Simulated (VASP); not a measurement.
# Ni3O4 (Amm2) in VASP: a series of runs

Ni3O4 is run at these levels: PBEsol; tasks: single point.

All numbers are computed with VASP 6.6.1; they aren't measurements. Logs are shortened: lines on timing, memory, paths and dates and some standing lists are left out, and cuts for length are marked.

## Step 1: The cell of the first run

The structure is orthorhombic, space group Amm2 (No. 38). Conventional cell: a = 2.847 Å, b = 7.848 Å, c = 5.848 Å, α = 90.00°, β = 90.00°, γ = 90.00°. Ni (site symmetry m) has 6 O at 1.97 to 2.04 Å within 2.6 Å. Ni (site symmetry mm2) has 6 O at 1.77 to 2.01 Å within 2.4 Å. Within 2.6 Å of O (site symmetry mm2) lie 4 Ni at 1.77 to 1.99 Å and 5 O at 2.48 to 2.60 Å. O (site symmetry mm2) has 4 Ni at 1.97 to 2.01 Å and 1 O at 2.48 Å within 2.6 Å. Within 2.6 Å of O (site symmetry m) lie 5 Ni at 1.86 to 2.04 Å and 2 O at 2.60 Å.

## Step 2: Single point, PBEsol (atoms displaced along a vibrational mode)

INCAR

```
SYSTEM = Ni3O4
PREC = Accurate
ENCUT = 520
EDIFF = 1E-6
ISMEAR = 0
SIGMA = 0.15
LREAL = .FALSE.
LASPH = .TRUE.
NELM = 60
ALGO = Normal
ISIF = 2
LWAVE = .FALSE.
LCHARG = .FALSE.
GGA = PS
NBANDS = 36
```

KPOINTS

```
Automatic mesh
0
G
  8 8 14
  0 0 0
```

POSCAR

```
Ni3O4
1.0
    2.9242323582     -3.9238236797      0.0000000000
    2.9242323582      3.9238236797      0.0000000000
    0.0000000000      0.0000000000      2.8472645958
Ni O
3 4
Direct
    0.5006413771     -0.0006874294      0.5000000000
   -0.0006874294      0.5006413771      0.5000000000
   -0.0109474987     -0.0109474987      0.0000000000
    0.8084070879      0.8084070879      0.5000000000
    0.2326293227      0.2326293227      0.5000000000
    0.2368115300      0.7624826354      0.0000000000
    0.7624826354      0.2368115300      0.0000000000
```

Potentials or basis: VASP PAW PBE potentials, release 64 (Ni, O).

Started as:

```bash
$ cat potpaw_PBE.64/Ni/POTCAR potpaw_PBE.64/O/POTCAR > POTCAR
$ mpirun -np 1 vasp_std > vasp.out
```

OUTCAR:

```text
SYSTEM = Ni3O4
   PREC = Accurate
   ENCUT = 520
   EDIFF = 1E-6
   ISMEAR = 0
   LREAL = .FALSE.
   LASPH = .TRUE.
   NELM = 60
   ISIF = 2
   GGA = PS

 ion  position               nearest neighbor table
   1  0.501  0.999  0.500-   5 1.97   4 1.99   7 2.04   7 2.04   6 2.04   6 2.04   3 2.79   3 2.79
                             3 2.87   3 2.87   2 2.92   2 2.92
   2  0.999  0.501  0.500-   5 1.97   4 1.99   6 2.04   6 2.04   7 2.04   7 2.04   3 2.79   3 2.79
                             3 2.87   3 2.87   1 2.92   1 2.92
   3  0.989  0.989  0.000-   4 1.77   4 1.77   7 1.86   6 1.86   5 2.01   5 2.01   1 2.79   2 2.79
                             1 2.79   2 2.79   2 2.87   2 2.87   1 2.87   1 2.87
   4  0.808  0.808  0.500-   3 1.77   3 1.77   1 1.99   2 1.99
   5  0.233  0.233  0.500-   1 1.97   2 1.97   3 2.01   3 2.01
   6  0.237  0.762  0.000-   3 1.86   2 2.04   2 2.04   1 2.04   1 2.04
   7  0.762  0.237  0.000-   3 1.86   1 2.04   1 2.04   2 2.04   2 2.04

  LATTYP: Found a base centered orthorhombic cell.
 ALAT       =     5.8484647164
 B/A-ratio  =     1.3418303332
 C/A-ratio  =     0.4868396637

  Lattice vectors:

 A1 = (   2.9242323582,  -3.9238236797,   0.0000000000)
 A2 = (   2.9242323582,   3.9238236797,   0.0000000000)
 A3 = (   0.0000000000,   0.0000000000,   2.8472645958)

Analysis of symmetry for initial positions (statically):
=====================================================================
 Subroutine PRICEL returns:
 Original cell was already a primitive cell.

 Routine SETGRP: Setting up the symmetry group for a
 base centered orthorhombic supercell.

 Subroutine GETGRP returns: Found  4 space group operations
 (whereof  4 operations were pure point group operations)
 out of a pool of  8 trial point group operations.

The static configuration has the point symmetry C_2v.

Analysis of symmetry for dynamics (positions and initial velocities):
=====================================================================
 Subroutine PRICEL returns:
 Original cell was already a primitive cell.

 Routine SETGRP: Setting up the symmetry group for a
 base centered orthorhombic supercell.

 Subroutine GETGRP returns: Found  4 space group operations
 (whereof  4 operations were pure point group operations)
 out of a pool of  8 trial point group operations.

The dynamic configuration has the point symmetry C_2v.

 Subroutine INISYM returns: Found  4 space group operations
 (whereof  4 operations are pure point group operations),
[... 104 lines left out ...]
   ENCUT  =  520.0 eV  38.22 Ry    6.18 a.u.   9.10  9.10  5.29*2*pi/ulx,y,z
   NELM   =     60;   NELMIN=  2; NELMDL= -5     # of ELM steps
   EDIFF  = 0.1E-05   stopping-criterion for ELM
   LREAL  =      F    real-space projection
   EDIFFG = 0.1E-04   stopping-criterion for IOM
   NSW    =      0    number of steps for IOM
   IBRION =     -1    ionic relax: 0-MD 1-quasi-New 2-CG
   NFREE  =      0    steps in history (QN), initial steepest desc. (CG)
   ISIF   =      2    stress and relaxation
   ISYM   =      2    0-nonsym 1-usesym 2-fastsym
   POTIM  = 0.5000    time-step for ionic-motion
   TEBEG  =    0.0;   TEEND  =   0.0 temperature during run
   PSTRESS=    0.0 pullay stress
   NELECT =      54.0000    total number of electrons
   NUPDOWN=      -1.0000    fix difference up-down
   EMIN   =  10.00;   EMAX   =-10.00  energy-range for DOS
   EFERMI =   0.00;   METHOD = LEGACY
   ISMEAR =     0;   SIGMA  =   0.15  broadening in eV -4-tet -1-fermi 0-gaus
   EFERMI_NEDOS =   21; number of points for ismear=-14 and -15
   IALGO  =     38    algorithm
   IMIX   =      4    mixing-type and parameters
     AMIX     =   0.40;   BMIX     =  1.00
     AMIX_MAG =   1.60;   BMIX_MAG =  1.00
  volume/ion in A,a.u.               =       9.33        62.99
  Fermi-wavevector in a.u.,A,eV,Ry     =   1.536313  2.903210 32.113252  2.360257
  Thomas-Fermi vector in A             =   2.642979
   LORBIT       =      0    0 simple, 1 ext, 2 COOP (PROOUT), +10 PAW based schemes
   GGA     = PS    functional components
   LHFCALC =     F    Hartree Fock is set to
   AEXX    =    0.0000 exact exchange contribution
   IVDW    =     0    specifies the selected vdW correction
   LEPSILON=     F    determine dielectric tensor
   LRPA    =     F    only Hartree local field effects (RPA)
 non-spin polarized calculation
 Gauss-broadening in eV      SIGMA  =   0.15
  energy-cutoff  :      520.00
  volume of cell :       65.34
 maximum number of plane-waves:      1781
   NGX = 19   NGY = 19   NGZ = 11

 number of electron      54.0000032 magnetization

 Free energy of the ion-electron system (eV)
  ---------------------------------------------------
  ext. energy  EPLUGINS =         0.00000000
  ---------------------------------------------------
  free energy    TOTEN  =       -43.83150539 eV

  energy without entropy =      -43.77362720  energy(sigma->0) =      -43.80256630

 E-fermi :   6.4148     XC(G=0): -12.2457

 val. band max:        6.4109926587   @ k =   0.5000   0.3750   0.0714
 cond. band min:       6.4173110692   @ k =   0.0000   0.0000   0.3571
 fundamental gap:      0.0063184105
 Fermi energy:         6.4148430354

 k-point     1 :       0.0000    0.0000    0.0000
  band No.  band energies     occupation
      1     -14.6028      2.00000
      2     -12.8590      2.00000
      3     -12.7445      2.00000
      4     -12.0020      2.00000
      5      -2.2346      2.00000
      6      -1.3902      2.00000
[... 925 lines left out ...]
     35      16.2583      0.00000
     36      17.5580      0.00000

 [... further k-points ...]
[... 5 lines left out ...]
  --------------------------------------------------------------------------------------
  -------------------------------------------------------------------------------------
  Total        0.6579016     -0.1302987      2.4337612      0.0000000      0.0000000      0.0000000
  in kB       16.1321529     -3.1950052     59.6773256      0.0000000      0.0000000      0.0000000
  external PRESSURE =      24.2048244 kB  Pullay stress =       0.0000000 kB

 VOLUME and BASIS-vectors are now :
 -----------------------------------------------------------------------------
  energy-cutoff  :      520.00
  volume of cell :       65.34
      direct lattice vectors                 reciprocal lattice vectors
     2.924232358 -3.923823680  0.000000000     0.170985045 -0.127426725  0.000000000
     2.924232358  3.923823680  0.000000000     0.170985045  0.127426725  0.000000000
     0.000000000  0.000000000  2.847264596     0.000000000  0.000000000  0.351214285

 POSITION                                       TOTAL-FORCE (eV/Angst)
 -----------------------------------------------------------------------------------
      4.38621      1.95670      1.42363        -0.001243      0.396821      0.000000
      4.38621     -1.95670      1.42363        -0.001243     -0.396821      0.000000
      5.78444      0.00000      0.00000         4.462510     -0.000000      0.000000
      4.72794      0.00000      1.42363        -2.940124     -0.000000      0.000000
      1.36052      0.00000      1.42363        -1.626570     -0.000000      0.000000
      2.92217      2.06264      0.00000         0.053335     -0.063779      0.000000
      2.92217     -2.06264      0.00000         0.053335      0.063779      0.000000
 -----------------------------------------------------------------------------------
    total drift:                                0.000537      0.000000     -0.000000

  FREE ENERGIE OF THE ION-ELECTRON SYSTEM (eV)
  ---------------------------------------------------
  free  energy   TOTEN  =       -43.8315053874 eV

  energy  without entropy=      -43.7736272027  energy(sigma->0) =      -43.80256630
```

Wall time 9.6 min (1 thread of Intel Xeon Platinum 8488C (Sapphire Rapids), shared host); peak memory 0.39 GiB.

What came out:

```
Free energy            : -43.8315 eV
Pressure               : 2.4 GPa
Largest force          : 4.463 eV/Å
Band gap on the k mesh : zero (bands 27 and 28 overlap by 0.31 eV)
```

Forces in eV/Å, atoms in the order of the input:
```
Ni  -0.001  0.397  0.000
Ni  -0.001 -0.397  0.000
Ni   4.463  0.000  0.000
O   -2.940  0.000  0.000
O   -1.627  0.000  0.000
O    0.053 -0.064  0.000
O    0.053  0.064  0.000
```

Stress tensor (GPa, compression positive):
```
 1.61  0.00  0.00
 0.00 -0.32  0.00
 0.00  0.00  5.97
```

Caveat: the cell differs from its parent crystal (atoms displaced along a vibrational mode); the stress differs along the axes, from -0 to 6 GPa; the PAW data sets were made with another functional, which shifts forces and pressure a little; the run has no spin polarisation; semilocal functionals often make such compounds metallic where correlation or magnetic order opens a gap, which also shifts bond lengths. Spin polarisation is off, so any magnetic state and its effect on volume and gap are missing.

## Step 3: Single point, PBEsol (atoms displaced along a vibrational mode)

INCAR

```
SYSTEM = Ni3O4
ALGO = Normal
EDIFF = 1E-7
ENCUT = 520
GGA = PS
ISIF = 2
ISMEAR = 0
LASPH = .TRUE.
LCHARG = .FALSE.
LREAL = .FALSE.
LWAVE = .FALSE.
NBANDS = 36
NELM = 80
PREC = Accurate
SIGMA = 0.15
```

KPOINTS

```
k-points
0
G
  8 8 14
  0 0 0
```

POSCAR

```
Ni3O4
1.0
    2.9242323582     -3.9238236797      0.0000000000
    2.9242323582      3.9238236797      0.0000000000
    0.0000000000      0.0000000000      2.8472645958
Ni O
3 4
Direct
    0.4995189672      0.0005155720      0.5000000000
    0.0005155720      0.4995189672      0.5000000000
    0.0082106240      0.0082106240      0.0000000000
    0.7725002286      0.7725002286      0.5000000000
    0.1967224634      0.1967224634      0.5000000000
    0.2374291353      0.7631002407      0.0000000000
    0.7631002407      0.2374291353      0.0000000000
```

Potentials or basis: VASP PAW PBE potentials, release 64 (Ni, O).

Started as:

```bash
$ cat potpaw_PBE.64/Ni/POTCAR potpaw_PBE.64/O/POTCAR > POTCAR
$ mpirun -np 1 vasp_std > vasp.out
```

OUTCAR:

```text
SYSTEM = Ni3O4
   EDIFF = 1E-7
   ENCUT = 520
   GGA = PS
   ISIF = 2
   ISMEAR = 0
   LASPH = .TRUE.
   LREAL = .FALSE.
   NELM = 80
   PREC = Accurate

 ion  position               nearest neighbor table
   1  0.500  0.001  0.500-   4 1.97   5 1.98   6 2.04   6 2.04   7 2.04   7 2.04   3 2.80   3 2.80
                             3 2.86   3 2.86   2 2.92   2 2.92
   2  0.001  0.500  0.500-   4 1.97   5 1.98   7 2.04   7 2.04   6 2.04   6 2.04   3 2.80   3 2.80
                             3 2.86   3 2.86   1 2.92   1 2.92
   3  0.008  0.008  0.000-   5 1.80   5 1.80   7 1.86   6 1.86   4 1.98   4 1.98   1 2.80   2 2.80
                             1 2.80   2 2.80   2 2.86   2 2.86   1 2.86   1 2.86
   4  0.773  0.773  0.500-   1 1.97   2 1.97   3 1.98   3 1.98
   5  0.197  0.197  0.500-   3 1.80   3 1.80   1 1.98   2 1.98
   6  0.237  0.763  0.000-   3 1.86   1 2.04   1 2.04   2 2.04   2 2.04
   7  0.763  0.237  0.000-   3 1.86   2 2.04   2 2.04   1 2.04   1 2.04

  LATTYP: Found a base centered orthorhombic cell.
 ALAT       =     5.8484647164
 B/A-ratio  =     1.3418303332
 C/A-ratio  =     0.4868396637

  Lattice vectors:

[... 187 lines left out ...]

 E-fermi :   6.4304     XC(G=0): -12.2452

 val. band max:        6.4303380499   @ k =   0.5000   0.5000   0.1429
 cond. band min:       6.4308232555   @ k =  -0.1250   0.1250   0.5000
 fundamental gap:      0.0004852056
 Fermi energy:         6.4303646796

 k-point     1 :       0.0000    0.0000    0.0000
  band No.  band energies     occupation
      1     -14.5479      2.00000
      2     -12.7760      2.00000
      3     -12.7386      2.00000
      4     -12.1264      2.00000
      5      -2.2233      2.00000
      6      -1.3657      2.00000
[... 925 lines left out ...]
     35      16.2639      0.00000
     36      17.5725      0.00000

 [... further k-points ...]
[... 5 lines left out ...]
  --------------------------------------------------------------------------------------
  -------------------------------------------------------------------------------------
  Total        0.4190352      0.0014662      1.4199326      0.0000000      0.0000000      0.0000000
  in kB       10.2750021      0.0359530     34.8176230      0.0000000      0.0000000      0.0000000
  external PRESSURE =      15.0428594 kB  Pullay stress =       0.0000000 kB

 VOLUME and BASIS-vectors are now :
 -----------------------------------------------------------------------------
  energy-cutoff  :      520.00
  volume of cell :       65.34
      direct lattice vectors                 reciprocal lattice vectors
     2.924232358 -3.923823680  0.000000000     0.170985045 -0.127426725  0.000000000
     2.924232358  3.923823680  0.000000000     0.170985045  0.127426725  0.000000000
     0.000000000  0.000000000  2.847264596     0.000000000  0.000000000  0.351214285

 POSITION                                       TOTAL-FORCE (eV/Angst)
 -----------------------------------------------------------------------------------
      1.46222     -1.95800      1.42363        -0.001017     -0.289907      0.000000
      1.46222      1.95800      1.42363        -0.001017      0.289907      0.000000
      0.04802      0.00000      0.00000        -3.414823     -0.000000      0.000000
      4.51794      0.00000      1.42363         1.345324     -0.000000      0.000000
      1.15052      0.00000      1.42363         2.145951     -0.000000      0.000000
      2.92578      2.06264      0.00000        -0.037209     -0.059732      0.000000
      2.92578     -2.06264      0.00000        -0.037209      0.059732      0.000000
 -----------------------------------------------------------------------------------
    total drift:                               -0.000089      0.000000      0.000000

  FREE ENERGIE OF THE ION-ELECTRON SYSTEM (eV)
  ---------------------------------------------------
  free  energy   TOTEN  =       -44.0166359099 eV

  energy  without entropy=      -43.9605482346  energy(sigma->0) =      -43.98859207
```

OSZICAR:

```text
N       E                     dE             d eps       ncg     rms          rms(c)
DAV:   1     0.556454543681E+03    0.55645E+03   -0.25777E+04 12184   0.193E+03
[... 17 lines left out ...]
DAV:  19    -0.440175050296E+02   -0.44336E-03   -0.16735E-03 19024   0.432E-01    0.473E-01
DAV:  20    -0.440167252930E+02    0.77974E-03   -0.21605E-03 18468   0.568E-01    0.881E-02
DAV:  21    -0.440166506542E+02    0.74639E-04   -0.11734E-04 18816   0.117E-01    0.535E-02
DAV:  22    -0.440166503088E+02    0.34540E-06   -0.95225E-06 13272   0.263E-02    0.546E-02
DAV:  23    -0.440166380958E+02    0.12213E-04   -0.23279E-05 19736   0.641E-02    0.177E-02
DAV:  24    -0.440166360237E+02    0.20722E-05   -0.10601E-05 18972   0.459E-02    0.592E-03
DAV:  25    -0.440166358915E+02    0.13220E-06   -0.12277E-06 15064   0.120E-02    0.247E-03
DAV:  26    -0.440166359099E+02   -0.18451E-07   -0.86296E-08  7192   0.289E-03
   1 F= -.44016636E+02 E0= -.43988592E+02  d E =-.560877E-01
```

Run time: 9.3 min. Hardware: 1 thread of Intel Xeon Platinum 8488C (Sapphire Rapids), shared host; peak memory 0.4 GiB.

What came out:

```yaml
Free_energy: -44.0166 eV
Pressure: 1.5 GPa
Largest_force: 3.415 eV/Å
Band_gap_on_the_k_mesh: zero (bands 27 and 28 overlap by 0.31 eV)
```

Forces in eV/Å, atoms in the order of the input:
```
Ni  -0.001 -0.290  0.000
Ni  -0.001  0.290  0.000
Ni  -3.415  0.000  0.000
O    1.345  0.000  0.000
O    2.146  0.000  0.000
O   -0.037 -0.060  0.000
O   -0.037  0.060  0.000
```

Stress tensor (GPa, compression positive):
```
1.03 0.00 0.00
0.00 0.00 0.00
0.00 0.00 3.48
```

Caveat: the cell differs from its parent crystal (atoms displaced along a vibrational mode); the PAW data sets were made with another functional, which shifts forces and pressure a little; the run has no spin polarisation; semilocal functionals often make such compounds metallic where correlation or magnetic order opens a gap, which also shifts bond lengths. Spin polarisation is off, so any magnetic state and its effect on volume and gap are missing.
